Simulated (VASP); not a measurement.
# Si11Ge5 (P1) in VASP: further runs

The runs below take Si11Ge5 through single point, with PBEsol, HSE06.

Everything below comes from runs of VASP 6.6.1. Logs are shortened: lines on timing, memory, paths and dates and some standing lists are left out, and cuts for length are marked.

## (1) The cell of the first run

The typed cell holds 64 atoms: a = 11.003 Å, b = 11.003 Å, c = 11.003 Å, α = 90.00°, β = 90.00°, γ = 90.00°.

## (2) Single point, PBEsol

INCAR

```
ALGO = Normal ; EDIFF = 1E-6
ENCUT = 520 ; GGA = PS
ISIF = 2 ; ISMEAR = -1
ISYM = 0 ; LASPH = True
LCHARG = False ; LREAL = Auto
LWAVE = False ; NBANDS = 266
NELM = 100 ; PREC = Accurate
SIGMA = 0.05
```

KPOINTS

```
Automatic mesh
0
Gamma
  1 1 1
  0.25 0.25 0.25
```

POSCAR

```
Si11Ge5
1.0
   11.0031036341      0.0000000000      0.0000000000
    0.0000000000     11.0031036341      0.0000000000
    0.0000000000      0.0000000000     11.0031036341
Ge Si
20 44
Direct
    0.0030280000      0.0039070000      0.0044090000
    0.0025520000      0.9977950000      0.4961280000
    0.4998740000      0.4994450000      0.9997050000
    0.1294690000      0.1273300000      0.6222660000
    0.2530530000      0.7478210000      0.0033460000
    0.7445150000      0.2514250000      0.4987700000
    0.7452310000      0.7497360000      0.9998840000
    0.8742240000      0.3803090000      0.6231660000
    0.8766810000      0.8725640000      0.1278560000
    0.8709880000      0.8716080000      0.6209180000
    0.2577470000      0.0011720000      0.7500710000
    0.7448100000      0.9999160000      0.2498870000
    0.7437660000      0.9998230000      0.7496550000
    0.8764390000      0.1284370000      0.3714300000
    0.8718470000      0.1276520000      0.8776980000
    0.8735020000      0.6202620000      0.8752590000
    0.0010020000      0.2529600000      0.7503780000
    0.0017160000      0.7462440000      0.7470030000
    0.1295600000      0.3786660000      0.8790810000
    0.1267530000      0.8754950000      0.8751210000
    0.0000650000      0.5002000000      0.0048290000
    0.0021020000      0.5024120000      0.4969070000
    0.4993900000      0.0014130000      0.0006240000
    0.4983450000      0.9990590000      0.4989310000
    0.4987040000      0.5008760000      0.4988380000
    0.1299450000      0.1288340000      0.1287150000
    0.1249520000      0.6225650000      0.1286080000
    0.1288430000      0.6232290000      0.6209050000
    0.6222360000      0.1280150000      0.1233640000
    0.6185040000      0.1251830000      0.6240750000
    0.6239460000      0.6250720000      0.1291980000
    0.6234130000      0.6242310000      0.6241690000
    0.2537750000      0.2496280000      0.0028430000
    0.2533660000      0.2535910000      0.4964970000
    0.2516580000      0.7494730000      0.4984370000
    0.7472310000      0.2538940000      0.0024360000
    0.7457850000      0.7455980000      0.4962590000
    0.3741160000      0.3745300000      0.1274890000
    0.3762060000      0.3760620000      0.6241540000
    0.3778820000      0.8777730000      0.1276130000
    0.3774210000      0.8727090000      0.6220040000
    0.8747130000      0.3761170000      0.1261080000
    0.2518710000      0.0005740000      0.2507970000
    0.2506330000      0.4995430000      0.2509690000
    0.2528730000      0.5016340000      0.7472430000
    0.7500610000      0.5002780000      0.2504310000
    0.7452830000      0.4998300000      0.7488190000
    0.3761740000      0.1257200000      0.3747500000
    0.3786930000      0.1285520000      0.8781060000
    0.3748200000      0.6253300000      0.3746320000
    0.3761280000      0.6252290000      0.8713450000
    0.8752340000      0.6245650000      0.3746300000
    0.0031680000      0.2543450000      0.2479100000
    0.0023190000      0.7468690000      0.2527600000
    0.4988730000      0.2502540000      0.2495340000
    0.4989850000      0.2511720000      0.7497840000
    0.4988490000      0.7499470000      0.2510980000
    0.4995790000      0.7492400000      0.7474740000
    0.1263440000      0.3769460000      0.3744900000
    0.1290510000      0.8723230000      0.3721620000
    0.6214880000      0.3780610000      0.3722800000
    0.6253670000      0.3739090000      0.8732230000
    0.6216470000      0.8731940000      0.3766500000
    0.6182340000      0.8747590000      0.8749560000
```

Potentials or basis: VASP PAW PBE potentials, release 64 (Ge_d, Si).

The run is started by

```bash
cat potpaw_PBE.64/Ge_d/POTCAR potpaw_PBE.64/Si/POTCAR > POTCAR
mpirun -np 1 vasp_std > vasp.out
```

OUTCAR:

```text
EDIFF = 1E-6
   ENCUT = 520
   GGA = PS
   ISIF = 2
   ISMEAR = -1
   ISYM = 0
   LASPH = True
   LREAL = Auto
   NELM = 100
   PREC = Accurate

 ion  position               nearest neighbor table
   1  0.003  0.004  0.004-  26 2.39   9 2.42  20 2.42  15 2.43
   2  0.003  0.998  0.496-  60 2.39  14 2.42   4 2.43  10 2.43
   3  0.500  0.499  1.000-  62 2.40  51 2.40  38 2.40  31 2.41
   4  0.129  0.127  0.622-  34 2.39  17 2.43  11 2.43   2 2.43
   5  0.253  0.748  0.003-  51 2.40  27 2.41  40 2.41  20 2.43
   6  0.745  0.251  0.499-  61 2.39  30 2.40  14 2.43   8 2.43
[... 56 lines left out ...]
  63  0.622  0.873  0.377-  37 2.36  24 2.36  57 2.36  12 2.39
  64  0.618  0.875  0.875-  23 2.36  58 2.36  13 2.39   7 2.39

IMPORTANT INFORMATION: All symmetrisations will be switched off!
NOSYMM: (Re-)initialisation of all symmetry stuff for point group C_1.

----------------------------------------------------------------------------------------

                                     Primitive cell

  volume of cell :    1332.1269

  direct lattice vectors                    reciprocal lattice vectors
    11.003103634  0.000000000  0.000000000     0.090883448  0.000000000  0.000000000
     0.000000000 11.003103634  0.000000000     0.000000000  0.090883448  0.000000000
     0.000000000  0.000000000 11.003103634     0.000000000  0.000000000  0.090883448

  length of vectors
    11.003103634 11.003103634 11.003103634     0.090883448  0.090883448  0.090883448

  position of ions in fractional coordinates (direct lattice)
     0.003028000  0.003907000  0.004409000
     0.002552000  0.997795000  0.496128000
     0.499874000  0.499445000  0.999705000
     0.129469000  0.127330000  0.622266000
     0.253053000  0.747821000  0.003346000
     0.744515000  0.251425000  0.498770000
[... 56 lines left out ...]
     0.621647000  0.873194000  0.376650000
     0.618234000  0.874759000  0.874956000

  ion indices of the primitive-cell ions
   primitive index   ion index
                 1           1
                 2           2
                 3           3
                 4           4
                 5           5
                 6           6
[... 56 lines left out ...]
                63          63
                64          64

----------------------------------------------------------------------------------------

 KPOINTS: Automatic mesh

Automatic generation of k-mesh.
 Grid dimensions read from file:
 generate k-points for:    1    1    1

 Generating k-lattice:

  Cartesian coordinates                     Fractional coordinates (reciprocal lattice)
     0.090883448  0.000000000  0.000000000     1.000000000  0.000000000  0.000000000
     0.000000000  0.090883448  0.000000000     0.000000000  1.000000000  0.000000000
     0.000000000  0.000000000  0.090883448     0.000000000  0.000000000  1.000000000

  Length of vectors
     0.090883448  0.090883448  0.090883448

  Shift w.r.t. Gamma in fractional coordinates (k-lattice)
     0.250000000  0.250000000  0.250000000

 Subroutine IBZKPT returns following result:
 ===========================================

 Found      4 irreducible k-points:

 Following reciprocal coordinates:
            Coordinates               Weight
  0.250000  0.250000  0.250000      2.000000
 -0.250000  0.250000  0.250000      2.000000
 -0.250000 -0.250000  0.250000      2.000000
  0.250000 -0.250000  0.250000      2.000000
   k-points           NKPTS =      4   k-points in BZ     NKDIM =      4   number of bands    NBANDS=    266
   number of dos      NEDOS =    301   number of ions     NIONS =     64
   total plane-waves  NPLWV = 592704
   dimension x,y,z NGX =    84 NGY =   84 NGZ =   84
   dimension x,y,z NGXF=   168 NGYF=  168 NGZF=  168
   ions per type =              20  44
   NGX,Y,Z   is equivalent  to a cutoff of  12.69, 12.69, 12.69 a.u.
   NGXF,Y,Z  is equivalent  to a cutoff of  25.38, 25.38, 25.38 a.u.
 SYSTEM =  unknown system
   PREC   = accura    normal or accurate (medium, high low for compatibility)
   ISTART =      0    job   : 0-new  1-cont  2-samecut
   ICHARG =      2    charge: 1-file 2-atom 10-const
   ISPIN  =      1    spin polarized calculation?
   LNONCOLLINEAR =      F non collinear calculations
   LSORBIT =      F    spin-orbit coupling
   LASPH  =      T    aspherical Exc in radial PAW
   ENCUT  =  520.0 eV  38.22 Ry    6.18 a.u.  20.46 20.46 20.46*2*pi/ulx,y,z
   NELM   =    100;   NELMIN=  2; NELMDL= -5     # of ELM steps
   EDIFF  = 0.1E-05   stopping-criterion for ELM
   LREAL  =      T    real-space projection
   EDIFFG = 0.1E-04   stopping-criterion for IOM
   NSW    =      0    number of steps for IOM
   IBRION =     -1    ionic relax: 0-MD 1-quasi-New 2-CG
   NFREE  =      0    steps in history (QN), initial steepest desc. (CG)
   ISIF   =      2    stress and relaxation
   ISYM   =      0    0-nonsym 1-usesym 2-fastsym
   POTIM  = 0.5000    time-step for ionic-motion
   TEBEG  =    0.0;   TEEND  =   0.0 temperature during run
   PSTRESS=    0.0 pullay stress
   NELECT =     456.0000    total number of electrons
   NUPDOWN=      -1.0000    fix difference up-down
   EMIN   =  10.00;   EMAX   =-10.00  energy-range for DOS
   EFERMI =   0.00;   METHOD = LEGACY
   ISMEAR =    -1;   SIGMA  =   0.05  broadening in eV -4-tet -1-fermi 0-gaus
   EFERMI_NEDOS =   21; number of points for ismear=-14 and -15
   IALGO  =     38    algorithm
   IMIX   =      4    mixing-type and parameters
     AMIX     =   0.40;   BMIX     =  1.00
     AMIX_MAG =   1.60;   BMIX_MAG =  1.00
  volume/ion in A,a.u.               =      20.81       140.46
  Fermi-wavevector in a.u.,A,eV,Ry     =   1.145200  2.164114 17.843802  1.311482
  Thomas-Fermi vector in A             =   2.281889
   LORBIT       =      0    0 simple, 1 ext, 2 COOP (PROOUT), +10 PAW based schemes
   GGA     = PS    functional components
   LHFCALC =     F    Hartree Fock is set to
   AEXX    =    0.0000 exact exchange contribution
   IVDW    =     0    specifies the selected vdW correction
   LEPSILON=     F    determine dielectric tensor
   LRPA    =     F    only Hartree local field effects (RPA)
 non-spin polarized calculation
  energy-cutoff  :      520.00
  volume of cell :     1332.13
 maximum number of plane-waves:     35844
 NGX is ok and might be reduce to    84

 number of electron     456.0000027 magnetization

 Free energy of the ion-electron system (eV)
  ---------------------------------------------------
  ext. energy  EPLUGINS =         0.00000000
  ---------------------------------------------------
  free energy    TOTEN  =      -350.96839460 eV

  energy without entropy =     -350.96820574  energy(sigma->0) =     -350.96830017

 E-fermi :   5.7018     XC(G=0):  -9.7578

 val. band max:        5.2137170565   @ k =  -0.2500  -0.2500   0.2500
 cond. band min:       6.1984056095   @ k =   0.2500   0.2500   0.2500
 fundamental gap:      0.9846885530
 Fermi energy:         5.7018291436

 k-point     1 :       0.2500    0.2500    0.2500
  band No.  band energies     occupation
      1     -18.9673      2.00000
      2     -18.9646      2.00000
      3     -18.9592      2.00000
      4     -18.9585      2.00000
      5     -18.9557      2.00000
      6     -18.9510      2.00000
[... 232 lines left out ...]
    239       7.2558      0.00000
    240       7.2755      0.00000

 k-point     2 :      -0.2500    0.2500    0.2500
  band No.  band energies     occupation
      1     -18.9673      2.00000
      2     -18.9646      2.00000
      3     -18.9592      2.00000
      4     -18.9585      2.00000
      5     -18.9557      2.00000
      6     -18.9510      2.00000
[... 232 lines left out ...]
    239       7.2589      0.00000
    240       7.2678      0.00000

 k-point     3 :      -0.2500   -0.2500    0.2500
  band No.  band energies     occupation
      1     -18.9673      2.00000
      2     -18.9646      2.00000
      3     -18.9592      2.00000
      4     -18.9585      2.00000
      5     -18.9558      2.00000
      6     -18.9509      2.00000
[... 232 lines left out ...]
    239       7.2721      0.00000
    240       7.2926      0.00000

 k-point     4 :       0.2500   -0.2500    0.2500
  band No.  band energies     occupation
      1     -18.9673      2.00000
      2     -18.9646      2.00000
      3     -18.9592      2.00000
      4     -18.9585      2.00000
      5     -18.9558      2.00000
      6     -18.9509      2.00000
[... 232 lines left out ...]
    239       7.2538      0.00000
    240       7.2850      0.00000
 [bands above 240 left out]

------------------------ aborting loop because EDIFF is reached ----------------------------------------

  FORCE on cell =-STRESS in cart. coord.  units (eV):
  Direction    XX          YY          ZZ          XY          YZ          ZX
  --------------------------------------------------------------------------------------
  -------------------------------------------------------------------------------------
  Total        0.2238768      0.1803671      0.1783584     -0.3773763     -0.4570694     -0.4689545
  in kB        0.2692614      0.2169313      0.2145154     -0.4538784     -0.5497271     -0.5640215
  external PRESSURE =       0.2335694 kB  Pullay stress =       0.0000000 kB

 VOLUME and BASIS-vectors are now :
 -----------------------------------------------------------------------------
  energy-cutoff  :      520.00
  volume of cell :     1332.13
      direct lattice vectors                 reciprocal lattice vectors
    11.003103634  0.000000000  0.000000000     0.090883448  0.000000000  0.000000000
     0.000000000 11.003103634  0.000000000     0.000000000  0.090883448  0.000000000
     0.000000000  0.000000000 11.003103634     0.000000000  0.000000000  0.090883448

 POSITION                                       TOTAL-FORCE (eV/Angst)
 -----------------------------------------------------------------------------------
      0.03332      0.04299      0.04851         0.001050     -0.003369     -0.016312
      0.02808     10.97884      5.45895         0.024018      0.000230      0.002265
      5.50017      5.49545     10.99986         0.000525      0.028100      0.042635
      1.42456      1.40103      6.84686         0.007663     -0.002930     -0.012236
      2.78437      8.22835      0.03682         0.019408     -0.005393      0.011822
      8.19198      2.76646      5.48802         0.004995      0.019408      0.029828
[... 56 lines left out ...]
      6.84005      9.60784      4.14432        -0.037812     -0.038659     -0.010922
      6.80249      9.62506      9.62723         0.005309     -0.012778     -0.006449
 -----------------------------------------------------------------------------------
    total drift:                               -0.005836     -0.000254      0.011565

  FREE ENERGIE OF THE ION-ELECTRON SYSTEM (eV)
  ---------------------------------------------------
  free  energy   TOTEN  =      -350.9683945995 eV

  energy  without entropy=     -350.9682057399  energy(sigma->0) =     -350.96830017
```

It took 27 min on 1 thread of Intel Xeon 6975P-C (Granite Rapids), shared host; peak memory 1.6 GiB.

Results:

| Quantity | Value |
| --- | --- |
| Free energy | -350.9684 eV |
| Pressure | 0.0 GPa |
| Largest force | 0.069 eV/Å |
| Band gap on the k mesh | 0.98 eV |

Forces on the atoms (eV/Å):
```
Ge   0.001 -0.003 -0.016
Ge   0.024  0.000  0.002
Ge   0.001  0.028  0.043
Ge   0.008 -0.003 -0.012
Ge   0.019 -0.005  0.012
Ge   0.005  0.019  0.030
Ge   0.006  0.024  0.001
Ge  -0.033 -0.001 -0.020
Ge  -0.004 -0.013 -0.006
Ge  -0.010  0.017  0.018
Ge  -0.012 -0.003 -0.013
Ge   0.011  0.042 -0.007
Ge   0.013  0.002  0.006
Ge  -0.018 -0.014 -0.013
Ge  -0.033  0.002  0.003
Ge   0.000 -0.011  0.011
Ge   0.008 -0.010  0.017
Ge   0.002  0.007 -0.007
Ge  -0.017 -0.012 -0.032
Ge   0.012  0.003  0.007
Si   0.000 -0.003  0.022
Si   0.044  0.014  0.002
Si   0.031  0.031  0.021
Si   0.006  0.042  0.014
Si   0.032  0.022  0.036
Si  -0.025 -0.032 -0.021
Si  -0.031  0.009 -0.001
Si  -0.001 -0.021 -0.010
Si  -0.018 -0.028 -0.030
Si  -0.001 -0.002 -0.009
Si  -0.034 -0.050 -0.026
Si  -0.032 -0.018 -0.042
Si   0.014  0.022  0.040
Si   0.022  0.023  0.022
Si   0.013  0.037  0.015
Si   0.030  0.015  0.022
Si   0.043  0.024  0.024
Si  -0.008 -0.030 -0.014
Si  -0.026 -0.026 -0.025
Si  -0.031 -0.044 -0.033
Si  -0.013 -0.024 -0.012
Si  -0.041 -0.013 -0.024
Si   0.022  0.038  0.036
Si   0.034  0.051  0.009
Si   0.011  0.025 -0.007
Si   0.040  0.016  0.027
Si   0.016  0.005  0.032
Si  -0.036 -0.051 -0.012
Si  -0.018 -0.042 -0.033
Si  -0.026 -0.049 -0.030
Si   0.000  0.006 -0.016
Si  -0.050 -0.030 -0.027
Si   0.019  0.027  0.013
Si   0.044  0.005  0.001
Si   0.026  0.059  0.025
Si   0.033  0.021  0.018
Si   0.024  0.040  0.032
Si  -0.006  0.034  0.042
Si  -0.038 -0.031 -0.007
Si  -0.002 -0.031 -0.006
Si  -0.013 -0.026 -0.044
Si  -0.006 -0.031 -0.029
Si  -0.038 -0.039 -0.011
Si   0.005 -0.013 -0.006
```

Levels at points of the mesh, in eV from the valence-band top:
| k point | band 224 | band 225 | band 226 | band 227 | band 228 | band 229 | band 230 | band 231 | band 232 | band 233 |
| --- | --- | --- | --- | --- | --- | --- | --- | --- | --- | --- |
| (0.25, 0.25, 0.25) | -0.59 | -0.55 | -0.48 | -0.03 | -0.02 | 0.98 | 1.01 | 1.06 | 1.40 | 1.43 |

Caveat: the PAW data sets were made with another functional, which shifts forces and pressure a little; a shifted mesh leaves out Γ, where band edges can lie. A k mesh can miss the band edges.

## (3) Single point, HSE06

POSCAR: that of step 2 with these lines changed.

```diff
@@ -2,5 +2,5 @@
 1.0
-   11.0031036341      0.0000000000      0.0000000000
-    0.0000000000     11.0031036341      0.0000000000
-    0.0000000000      0.0000000000     11.0031036341
+   11.0031040000      0.0000000000      0.0000000000
+    0.0000000000     11.0031040000      0.0000000000
+    0.0000000000      0.0000000000     11.0031040000
 Ge Si
```

INCAR.step1

```
  ALGO = Normal
  EDIFF = 1E-5
  ENCUT = 520
  GGA = PE
  ISIF = 2
  ISMEAR = -1
  LASPH = True
  LCHARG = False
  LREAL = Auto
  LUSENCCL = False
  LWAVE = True
  NBANDS = 266
  NELM = 60
  PREC = Accurate
  SIGMA = 0.05
```

INCAR.step2

```
  ALGO = Normal
  EDIFF = 1E-6
  ENCUT = 520
  GGA = PE
  HFSCREEN = 0.2079
  ISIF = 2
  ISMEAR = -1
  ISTART = 1
  LASPH = True
  LCHARG = False
  LHFCALC = True
  LREAL = Auto
  LUSENCCL = False
  LWAVE = False
  NBANDS = 266
  NELM = 60
  PREC = Accurate
  PRECFOCK = Fast
  SIGMA = 0.05
```

KPOINTS

```
k-points
0
Gamma
  1 1 1
```

Potentials or basis: VASP PAW PBE potentials, release 64 (Ge_d, Si).

The run is started by

```bash
cat potpaw_PBE.64/Ge_d/POTCAR potpaw_PBE.64/Si/POTCAR > POTCAR
cp INCAR.step1 INCAR
mpirun -np 1 vasp_gam > vasp.out
cp INCAR.step2 INCAR
mpirun -np 1 vasp_gam > vasp.out
```

Wall time 8.8 min (1 × NVIDIA H100 80GB with 1 thread of AMD EPYC 7R13 (Zen 3), shared host); peak memory 1.7 GiB.

It converged, with:

```yaml
Free_energy: -376.1224 eV
Pressure: 0.8 GPa
Largest_force: 0.088 eV/Å
Band_gap_on_the_k_mesh: 1.19 eV
```

Forces in eV/Å, atoms in the order of the input:
```
Ge   0.003 -0.012 -0.012
Ge   0.034  0.013 -0.012
Ge   0.007  0.027  0.051
Ge   0.019 -0.005 -0.013
Ge   0.003  0.004 -0.001
Ge   0.007  0.040  0.025
Ge   0.007  0.006  0.023
Ge  -0.051 -0.010 -0.018
Ge  -0.017 -0.005  0.000
Ge  -0.001  0.009  0.014
Ge  -0.031 -0.001 -0.022
Ge   0.031  0.050 -0.009
Ge  -0.014  0.004  0.003
Ge  -0.034 -0.025 -0.015
Ge  -0.029  0.017  0.011
Ge  -0.012  0.000  0.014
Ge   0.013  0.003  0.018
Ge  -0.001 -0.007 -0.015
Ge  -0.028 -0.026 -0.040
Ge   0.038  0.001  0.016
Si   0.003 -0.009  0.033
Si   0.057  0.020  0.007
Si   0.034  0.057  0.023
Si   0.010  0.038  0.026
Si   0.039  0.031  0.041
Si  -0.029 -0.034 -0.035
Si  -0.039 -0.001  0.022
Si   0.000 -0.015 -0.017
Si  -0.034 -0.032 -0.022
Si  -0.011 -0.002 -0.006
Si  -0.040 -0.046 -0.041
Si  -0.048 -0.026 -0.051
Si   0.025  0.036  0.077
Si   0.018  0.018  0.035
Si   0.022  0.025  0.005
Si   0.028  0.002  0.010
Si   0.045  0.034  0.042
Si  -0.009 -0.057 -0.012
Si  -0.027 -0.017 -0.040
Si  -0.033 -0.056 -0.032
Si   0.001 -0.025 -0.008
Si  -0.036  0.001 -0.023
Si   0.036  0.052  0.039
Si   0.019  0.051  0.017
Si   0.023  0.038 -0.013
Si   0.034  0.028  0.030
Si   0.029  0.001  0.033
Si  -0.037 -0.053 -0.024
Si  -0.011 -0.058 -0.038
Si  -0.030 -0.053 -0.033
Si   0.010  0.003 -0.032
Si  -0.046 -0.038 -0.037
Si   0.032  0.023  0.024
Si   0.056 -0.003 -0.010
Si   0.022  0.078  0.016
Si   0.049  0.014  0.026
Si   0.041  0.051  0.055
Si  -0.014  0.034  0.039
Si  -0.029 -0.018 -0.034
Si  -0.009 -0.041  0.005
Si  -0.020 -0.042 -0.040
Si  -0.018 -0.024 -0.038
Si  -0.060 -0.055 -0.027
Si   0.001 -0.012 -0.011
```

Stress tensor (GPa, compression positive):
```
 0.80 -0.05 -0.06
-0.05  0.80 -0.06
-0.06 -0.06  0.80
```

Levels at points of the mesh, in eV from the valence-band top:
```
           k point  band 224  band 225  band 226  band 227  band 228  band 229  band 230  band 231  band 232  band 233
(0.00, 0.00, 0.00)     -1.20     -1.19     -0.03     -0.02      0.00      1.19      1.21      1.23      1.24      1.29
```

Caveat: the k points lie up to 0.57 Å⁻¹ apart; the PAW data sets were made with another functional, which shifts forces and pressure a little. A k mesh can miss the band edges.
